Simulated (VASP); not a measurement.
# ZnSe (I-4m2) in VASP: a series of runs

The runs below take ZnSe through single point, with r2SCAN.

Everything below comes from runs of VASP 6.6.1. Logs are shortened: lines on timing, memory, paths and dates and some standing lists are left out, and cuts for length are marked.

### Step 1. The cell of the first run

It takes space group I-4m2 (No. 119, tetragonal). Conventional cell: a = 3.986 Å, b = 3.986 Å, c = 5.698 Å, α = 90.00°, β = 90.00°, γ = 90.00°. Within 3.2 Å of Zn (site symmetry -4m2) lie 4 Se at 2.45 Å. Within 3.2 Å of Se (site symmetry -4m2) lie 4 Zn at 2.45 Å.

### Step 2. Single point, r2SCAN (film at in-plane strain -0.005)

POSCAR

```
ZnSe
1.0
    2.8187651083      2.8187651083      0.0000000000
   -2.8187651083      2.8187651083      0.0000000000
    0.0000000000      2.8187651083      2.8489307904
Zn Se
1 1
Direct
    0.0000000000      0.0000000000      0.0000000000
    0.7500000000      0.2500000000      0.5000000000
```

INCAR.step1

```
SYSTEM = ZnSe
PREC     = Accurate       ! precision mode
ENCUT    = 520            ! plane-wave cutoff, eV
ISMEAR   = 0              ! smearing method
SIGMA    = 0.01           ! smearing width, eV
LREAL    = .FALSE.        ! projectors in reciprocal space
LASPH    = .TRUE.         ! aspherical terms in the spheres
NELM     = 80             ! most SCF steps
NBANDS   = 16             ! bands
GGA      = PE             ! functional
ALGO     = Normal         ! electronic algorithm
EDIFF    = 1E-4           ! SCF threshold, eV
LWAVE    = .TRUE.         ! write WAVECAR
LCHARG   = .FALSE.        ! write CHGCAR
```

INCAR.step2

```
SYSTEM = ZnSe
PREC     = Accurate       ! precision mode
ENCUT    = 520            ! plane-wave cutoff, eV
EDIFF    = 1E-7           ! SCF threshold, eV
ISMEAR   = 0              ! smearing method
SIGMA    = 0.01           ! smearing width, eV
LREAL    = .FALSE.        ! projectors in reciprocal space
LASPH    = .TRUE.         ! aspherical terms in the spheres
NELM     = 80             ! most SCF steps
ALGO     = Normal         ! electronic algorithm
ISIF     = 2              ! what is computed and relaxed
LWAVE    = .FALSE.        ! write WAVECAR
LCHARG   = .FALSE.        ! write CHGCAR
METAGGA  = R2SCAN         ! meta-GGA
LMIXTAU  = .TRUE.       
NBANDS   = 16             ! bands
ISTART   = 1
```

KPOINTS

```
regular mesh
0
G
  8 8 8
  0 0 0
```

Potentials or basis: VASP PAW PBE potentials, release 64 (Zn, Se).

Started as:

```
cat potpaw_PBE.64/Zn/POTCAR potpaw_PBE.64/Se/POTCAR > POTCAR
cp INCAR.step1 INCAR
mpirun -np 1 vasp_std > vasp.out
cp INCAR.step2 INCAR
mpirun -np 1 vasp_std > vasp.out
```

OUTCAR:

```text
SYSTEM = ZnSe
   PREC = Accurate
   ENCUT = 520
   EDIFF = 1E-7
   ISMEAR = 0
   LREAL = .FALSE.
   LASPH = .TRUE.
   NELM = 80
   ISIF = 2
   METAGGA = R2SCAN
   ISTART = 1

 ion  position               nearest neighbor table
   1  0.000  0.000  0.000-   2 2.45   2 2.45   2 2.45   2 2.45
   2  0.750  0.250  0.500-   1 2.45   1 2.45   1 2.45   1 2.45

  LATTYP: Found a body centered tetragonal cell.
 ALAT       =     3.9863358453
 C/A-ratio  =     1.4293481036

  Lattice vectors:

 A1 = (   2.8187651083,   0.0000000000,  -2.8489307904)
 A2 = (  -2.8187651083,   0.0000000000,  -2.8489307904)
 A3 = (   0.0000000000,   2.8187651083,   2.8489307904)

Analysis of symmetry for initial positions (statically):
=====================================================================
 Subroutine PRICEL returns:
 Original cell was already a primitive cell.

 Routine SETGRP: Setting up the symmetry group for a
 body centered tetragonal supercell.

 Subroutine GETGRP returns: Found  8 space group operations
 (whereof  8 operations were pure point group operations)
 out of a pool of 16 trial point group operations.

The static configuration has the point symmetry D_2d.

Analysis of symmetry for dynamics (positions and initial velocities):
=====================================================================
 Subroutine PRICEL returns:
 Original cell was already a primitive cell.

 Routine SETGRP: Setting up the symmetry group for a
 body centered tetragonal supercell.

 Subroutine GETGRP returns: Found  8 space group operations
 (whereof  8 operations were pure point group operations)
 out of a pool of 16 trial point group operations.

The dynamic configuration has the point symmetry D_2d.

 Subroutine INISYM returns: Found  8 space group operations
 (whereof  8 operations are pure point group operations),
 and found     1 'primitive' translations

----------------------------------------------------------------------------------------

                                     Primitive cell

  volume of cell :      45.2720

  direct lattice vectors                    reciprocal lattice vectors
     2.818765108  2.818765108  0.000000000     0.177382641  0.177382641 -0.175504439
    -2.818765108  2.818765108  0.000000000    -0.177382641  0.177382641 -0.175504439
     0.000000000  2.818765108  2.848930790     0.000000000  0.000000000  0.351008878

  length of vectors
     3.986335845  3.986335845  4.007722968     0.306155207  0.306155207  0.351008878

  position of ions in fractional coordinates (direct lattice)
     0.000000000  0.000000000  0.000000000
     0.750000000  0.250000000  0.500000000

  ion indices of the primitive-cell ions
   primitive index   ion index
[... 73 lines left out ...]
   NELM   =     80;   NELMIN=  2; NELMDL=  0     # of ELM steps
   EDIFF  = 0.1E-06   stopping-criterion for ELM
   LREAL  =      F    real-space projection
   EDIFFG = 0.1E-05   stopping-criterion for IOM
   NSW    =      0    number of steps for IOM
   IBRION =     -1    ionic relax: 0-MD 1-quasi-New 2-CG
   NFREE  =      0    steps in history (QN), initial steepest desc. (CG)
   ISIF   =      2    stress and relaxation
   ISYM   =      2    0-nonsym 1-usesym 2-fastsym
   POTIM  = 0.5000    time-step for ionic-motion
   TEBEG  =    0.0;   TEEND  =   0.0 temperature during run
   PSTRESS=    0.0 pullay stress
   NELECT =      18.0000    total number of electrons
   NUPDOWN=      -1.0000    fix difference up-down
   EMIN   =  10.00;   EMAX   =-10.00  energy-range for DOS
   EFERMI =   0.00;   METHOD = LEGACY
   ISMEAR =     0;   SIGMA  =   0.01  broadening in eV -4-tet -1-fermi 0-gaus
   EFERMI_NEDOS =   21; number of points for ismear=-14 and -15
   IALGO  =     38    algorithm
   IMIX   =      4    mixing-type and parameters
     AMIX     =   0.40;   BMIX     =  1.00
     AMIX_MAG =   1.60;   BMIX_MAG =  1.00
  volume/ion in A,a.u.               =      22.64       152.76
  Fermi-wavevector in a.u.,A,eV,Ry     =   1.203804  2.274860 19.716802  1.449144
  Thomas-Fermi vector in A             =   2.339547
   LORBIT       =      0    0 simple, 1 ext, 2 COOP (PROOUT), +10 PAW based schemes
   METAGGA = R2SCAN    functional components
   LHFCALC =     F    Hartree Fock is set to
   AEXX    =    0.0000 exact exchange contribution
   IVDW    =     0    specifies the selected vdW correction
   LEPSILON=     F    determine dielectric tensor
   LRPA    =     F    only Hartree local field effects (RPA)
 non-spin polarized calculation
 Gauss-broadening in eV      SIGMA  =   0.01
  energy-cutoff  :      520.00
  volume of cell :       45.27
 maximum number of plane-waves:      1247
 NGX is ok and might be reduce to    30

 number of electron      18.0000006 magnetization

 Free energy of the ion-electron system (eV)
  ---------------------------------------------------
  ext. energy  EPLUGINS =         0.00000000
  ---------------------------------------------------
  free energy    TOTEN  =       -24.90859266 eV

  energy without entropy =      -24.90859266  energy(sigma->0) =      -24.90859266

 E-fermi :   1.4769     XC(G=0):  -9.9460

 val. band max:        1.3577615617   @ k =   0.0000   0.0000   0.0000
 cond. band min:       3.2338101849   @ k =   0.0000   0.0000   0.0000
 fundamental gap:      1.8760486232
 Fermi energy:         1.4769390436

 k-point     1 :       0.0000    0.0000    0.0000
  band No.  band energies     occupation
      1     -12.4047      2.00000
      2      -5.3721      2.00000
      3      -5.3672      2.00000
      4      -5.3671      2.00000
      5      -4.9573      2.00000
      6      -4.9554      2.00000
[... 433 lines left out ...]
      3      -5.2886      2.00000
      4      -5.2347      2.00000
      5      -4.9687      2.00000
      6      -4.9344      2.00000
[... 8 lines left out ...]
     15      13.3827      0.00000
     16      14.4095      0.00000

 [... further k-points ...]
[... 5 lines left out ...]
  --------------------------------------------------------------------------------------
  -------------------------------------------------------------------------------------
  Total        0.1454681      0.1454681      0.0250175      0.0000000      0.0000000      0.0000000
  in kB        5.1481189      5.1481189      0.8853687      0.0000000      0.0000000      0.0000000
  external PRESSURE =       3.7272022 kB  Pullay stress =       0.0000000 kB

 VOLUME and BASIS-vectors are now :
 -----------------------------------------------------------------------------
  energy-cutoff  :      520.00
  volume of cell :       45.27
      direct lattice vectors                 reciprocal lattice vectors
     2.818765108  2.818765108  0.000000000     0.177382641  0.177382641 -0.175504439
    -2.818765108  2.818765108  0.000000000    -0.177382641  0.177382641 -0.175504439
     0.000000000  2.818765108  2.848930790     0.000000000  0.000000000  0.351008878

 POSITION                                       TOTAL-FORCE (eV/Angst)
 -----------------------------------------------------------------------------------
      0.00000      0.00000      0.00000         0.000000     -0.000000      0.000000
      1.40938      4.22815      1.42447        -0.000000      0.000000      0.000000
 -----------------------------------------------------------------------------------
    total drift:                               -0.000052     -0.000000     -0.000000

  FREE ENERGIE OF THE ION-ELECTRON SYSTEM (eV)
  ---------------------------------------------------
  free  energy   TOTEN  =       -24.9085926597 eV

  energy  without entropy=      -24.9085926597  energy(sigma->0) =      -24.90859266
```

OUTCAR.step1:

```text
SYSTEM = ZnSe
   PREC = Accurate
   ENCUT = 520
   ISMEAR = 0
   LREAL = .FALSE.
   LASPH = .TRUE.
[... 679 lines left out ...]
      0.00000      0.00000      0.00000        -0.000000      0.000000      0.000000
      1.40938      4.22815      1.42447         0.000000     -0.000000      0.000000
 -----------------------------------------------------------------------------------
    total drift:                               -0.000000      0.000000     -0.000000

  FREE ENERGIE OF THE ION-ELECTRON SYSTEM (eV)
  ---------------------------------------------------
  free  energy   TOTEN  =        -6.0159527178 eV

  energy  without entropy=       -6.0159527178  energy(sigma->0) =       -6.01595272
```

OSZICAR.step1:

```text
N       E                     dE             d eps       ncg     rms          rms(c)
DAV:   1     0.876757613173E+02    0.87676E+02   -0.87236E+03  1888   0.127E+03
DAV:   2    -0.930106328403E+00   -0.88606E+02   -0.83717E+02  2120   0.253E+02
DAV:   3    -0.626351613868E+01   -0.53334E+01   -0.53146E+01  2344   0.609E+01
DAV:   4    -0.630395307802E+01   -0.40437E-01   -0.40434E-01  2368   0.561E+00
DAV:   5    -0.630414371701E+01   -0.19064E-03   -0.19064E-03  2440   0.351E-01    0.480E+00
DAV:   6    -0.603499595794E+01    0.26915E+00   -0.53241E-01  2840   0.239E+01    0.366E+00
DAV:   7    -0.601583973054E+01    0.19156E-01   -0.15504E-01  2136   0.351E+00    0.155E+00
DAV:   8    -0.601562641040E+01    0.21332E-03   -0.44061E-03  2664   0.679E-01    0.453E-01
DAV:   9    -0.601585307572E+01   -0.22667E-03   -0.10962E-03  2208   0.252E-01    0.665E-02
DAV:  10    -0.601595947516E+01   -0.10640E-03   -0.19085E-04  2360   0.103E-01    0.219E-02
DAV:  11    -0.601595271780E+01    0.67574E-05   -0.32329E-05  1248   0.516E-02
   1 F= -.60159527E+01 E0= -.60159527E+01  d E =-.339566E-47
```

Wall time 4.1 min (1 thread of Intel Xeon Platinum 8259CL at 2.50GHz (Skylake/Cascade Lake), shared host); peak memory 0.19 GiB.

What came out:

```yaml
Free_energy: -24.9086 eV
Pressure: 0.4 GPa
Band_gap_on_the_k_mesh: 1.88 eV
```

Levels at points of the mesh, in eV from the valence-band top:
```csv
k point,band 7,band 8,band 9,band 10,band 11,band 12
"(0.00, 0.00, 0.00)",-0.04,0.00,0.00,1.88,6.30,6.30
"(0.50, 0.00, 0.00)",-5.35,-0.94,-0.87,3.05,6.81,6.89
"(0.50, 0.50, 0.00)",-4.81,-2.29,-2.27,3.29,3.82,11.57
"(0.00, 0.00, 0.50)",-4.87,-2.23,-2.23,3.35,3.93,11.46
```

Caveat: the cell differs from its parent crystal (film at in-plane strain -0.005); the PAW data sets were made with another functional, which shifts forces and pressure a little.

### Step 3. Single point, r2SCAN (in-plane strain +0.005, then relaxed in part)

POSCAR

```
ZnSe
1.0
    2.8470944059      2.8470944059      0.0000000000
   -2.8470944059      2.8470944059      0.0000000000
    0.0000000000      2.8470944059      2.8157969110
Zn Se
1 1
Direct
    0.0000000000      0.0000000000      0.0000000000
    0.7500000000      0.2500000000      0.5000000000
```

INCAR.step1

```
SYSTEM = ZnSe
PREC = Accurate
ENCUT = 520
ISMEAR = 0
SIGMA = 0.01
LREAL = .False.
LASPH = .True.
NELM = 100
NBANDS = 16
GGA = PE
ALGO = Normal
EDIFF = 1E-4
LWAVE = .True.
LCHARG = .False.
```

INCAR.step2

```
SYSTEM = ZnSe
PREC = Accurate
ENCUT = 520
EDIFF = 1E-6
ISMEAR = 0
SIGMA = 0.01
LREAL = .False.
LASPH = .True.
NELM = 100
ALGO = Normal
ISIF = 2
LWAVE = .False.
LCHARG = .False.
METAGGA = R2SCAN
LMIXTAU = .True.
NBANDS = 16
ISTART = 1
```

KPOINTS

```
regular mesh
0
Gamma
  8 8 8
  0 0 0
```

Potentials or basis: VASP PAW PBE potentials, release 64 (Zn, Se).

Started as:

```
cat potpaw_PBE.64/Zn/POTCAR potpaw_PBE.64/Se/POTCAR > POTCAR
cp INCAR.step1 INCAR
mpirun -np 1 vasp_std > vasp.out
cp INCAR.step2 INCAR
mpirun -np 1 vasp_std > vasp.out
```

It took 3.4 min on 1 thread of Intel Xeon Platinum 8259CL at 2.50GHz (Skylake/Cascade Lake), shared host; peak memory 0.19 GiB.

It converged, with:

- Free energy: -24.9087 eV
- Pressure: -0.2 GPa
- Band gap on the k mesh: 1.83 eV

Stress tensor (GPa, compression positive):
```
-0.32  0.00  0.00
 0.00 -0.32  0.00
 0.00  0.00  0.12
```

Levels at points of the mesh, in eV from the valence-band top:
| k point | band 6 | band 7 | band 8 | band 9 | band 10 | band 11 | band 12 | band 13 |
| --- | --- | --- | --- | --- | --- | --- | --- | --- |
| (0.00, 0.00, 0.00) | -6.31 | -0.04 | -0.04 | 0.00 | 1.83 | 6.29 | 6.29 | 6.29 |
| (0.50, 0.00, 0.00) | -6.15 | -5.31 | -0.94 | -0.87 | 3.02 | 6.79 | 6.89 | 9.04 |
| (0.50, 0.50, 0.00) | -6.13 | -4.83 | -2.24 | -2.22 | 3.33 | 3.88 | 11.42 | 11.96 |
| (0.00, 0.00, 0.50) | -6.12 | -4.76 | -2.29 | -2.29 | 3.28 | 3.77 | 11.53 | 12.01 |

Caveat: the cell differs from its parent crystal (in-plane strain +0.005, then relaxed in part); the PAW data sets were made with another functional, which shifts forces and pressure a little.

### Step 4. Single point, r2SCAN (film at in-plane strain +0.005)

POSCAR is that of step 3.

INCAR.step1

```
PREC = Accurate
ENCUT = 520
ISMEAR = 0
SIGMA = 0.01
LREAL = False
LASPH = True
NELM = 100
NBANDS = 16
GGA = PE
ALGO = Normal
EDIFF = 1E-4
LWAVE = True
LCHARG = False
```

INCAR.step2

```
PREC = Accurate
ENCUT = 520
EDIFF = 1E-6
ISMEAR = 0
SIGMA = 0.01
LREAL = False
LASPH = True
NELM = 100
ALGO = Normal
ISIF = 2
LWAVE = False
LCHARG = True
METAGGA = R2SCAN
LMIXTAU = True
LELF = True
LVHAR = True
NBANDS = 16
ISTART = 1
```

KPOINTS

```
regular mesh
0
Gamma
  8 8 8
```

Started as:

```
cat potpaw_PBE.64/Zn/POTCAR potpaw_PBE.64/Se/POTCAR > POTCAR
cp INCAR.step1 INCAR
mpirun -np 1 vasp_std > vasp.out
cp INCAR.step2 INCAR
mpirun -np 1 vasp_std > vasp.out
```

It took 3.5 min on 1 thread of Intel Xeon Platinum 8259CL at 2.50GHz (Skylake/Cascade Lake), shared host; peak memory 0.2 GiB.

Results (log left out):

```
Free energy            : -24.9087 eV
Pressure               : -0.2 GPa
Band gap on the k mesh : 1.83 eV
```

Stress tensor (GPa, compression positive):
```
-0.32  0.00  0.00
 0.00 -0.32  0.00
 0.00  0.00  0.12
```

Levels at points of the mesh, in eV from the valence-band top:
```csv
k point,band 7,band 8,band 9,band 10,band 11,band 12
"(0.00, 0.00, 0.00)",-0.04,-0.04,0.00,1.83,6.29,6.29
"(0.50, 0.00, 0.00)",-5.31,-0.94,-0.87,3.02,6.79,6.89
"(0.50, 0.50, 0.00)",-4.83,-2.24,-2.22,3.33,3.88,11.42
"(0.00, 0.00, 0.50)",-4.76,-2.29,-2.29,3.28,3.77,11.53
```

Caveat: the cell differs from its parent crystal (film at in-plane strain +0.005); the PAW data sets were made with another functional, which shifts forces and pressure a little.

### Step 5. Single point, r2SCAN (in-plane strain +0.005)

POSCAR, as its differences from that of step 4:

```diff
@@ -4,3 +4,3 @@
    -2.8470944059      2.8470944059      0.0000000000
-    0.0000000000      2.8470944059      2.8157969110
+    0.0000000000      2.8470944059      2.8244309678
 Zn Se
```

INCAR.step1, as its differences from that of step 4:

```diff
@@ -6,3 +6,3 @@
 LASPH = True
-NELM = 100
+NELM = 80
 NBANDS = 16
```

INCAR.step2

```
PREC = Accurate
ENCUT = 520
EDIFF = 1E-7
ISMEAR = 0
SIGMA = 0.01
LREAL = False
LASPH = True
NELM = 80
ALGO = Normal
ISIF = 2
LWAVE = False
LCHARG = False
METAGGA = R2SCAN
LMIXTAU = True
NBANDS = 16
ISTART = 1
```

KPOINTS is that of step 4.

Started as:

```
cat potpaw_PBE.64/Zn/POTCAR potpaw_PBE.64/Se/POTCAR > POTCAR
cp INCAR.step1 INCAR
mpirun -np 1 vasp_std > vasp.out
cp INCAR.step2 INCAR
mpirun -np 1 vasp_std > vasp.out
```

Wall time 3.8 min (1 thread of Intel Xeon Platinum 8259CL at 2.50GHz (Skylake/Cascade Lake), shared host); peak memory 0.19 GiB.

It converged, with:

* Free energy: -24.9086 eV
* Pressure: -0.4 GPa
* Band gap on the k mesh: 1.82 eV

Stress tensor (GPa, compression positive):
```
-0.48  0.00  0.00
 0.00 -0.48  0.00
 0.00  0.00 -0.16
```

Levels at points of the mesh, in eV from the valence-band top:
| k point | band 5 | band 6 | band 7 | band 8 | band 9 | band 10 | band 11 | band 12 | band 13 | band 14 |
| --- | --- | --- | --- | --- | --- | --- | --- | --- | --- | --- |
| (0.00, 0.00, 0.00) | -6.29 | -6.29 | -0.03 | -0.03 | 0.00 | 1.82 | 6.30 | 6.30 | 6.30 | 10.54 |
| (0.50, 0.00, 0.00) | -6.27 | -6.14 | -5.28 | -0.92 | -0.87 | 3.02 | 6.81 | 6.88 | 9.04 | 11.65 |
| (0.50, 0.50, 0.00) | -6.24 | -6.12 | -4.80 | -2.22 | -2.21 | 3.34 | 3.88 | 11.41 | 11.96 | 12.05 |
| (0.00, 0.00, 0.50) | -6.24 | -6.11 | -4.75 | -2.26 | -2.26 | 3.30 | 3.80 | 11.49 | 12.00 | 12.00 |

Caveat: the cell differs from its parent crystal (in-plane strain +0.005); the PAW data sets were made with another functional, which shifts forces and pressure a little.

### Step 6. Summary

| cell | gap on the mesh (eV) | pressure (GPa) |
| --- | --- | --- |
| a = 3.986, b = 3.986, c = 4.008 Å, angles 60.2, 60.2, 90.0°, 2 atoms | 1.88 | 0.4 |
| a = 4.026, b = 4.026, c = 4.004 Å, angles 59.8, 59.8, 90.0°, 2 atoms | 1.83 | -0.2 |
| a = 4.026, b = 4.026, c = 4.010 Å, angles 59.9, 59.9, 90.0°, 2 atoms | 1.82 | -0.4 |

Alike in all rows: task single point; level r2SCAN; potentials or basis VASP PAW PBE potentials, release 64 (Zn, Se); no spin polarisation; k mesh 8 × 8 × 8; cutoff (eV) 520; smearing gaussian 0.01 eV.

Caveats: the PAW data sets were made with another functional, which shifts forces and pressure a little.

Absolute energies hang on the potentials; compare differences alone.
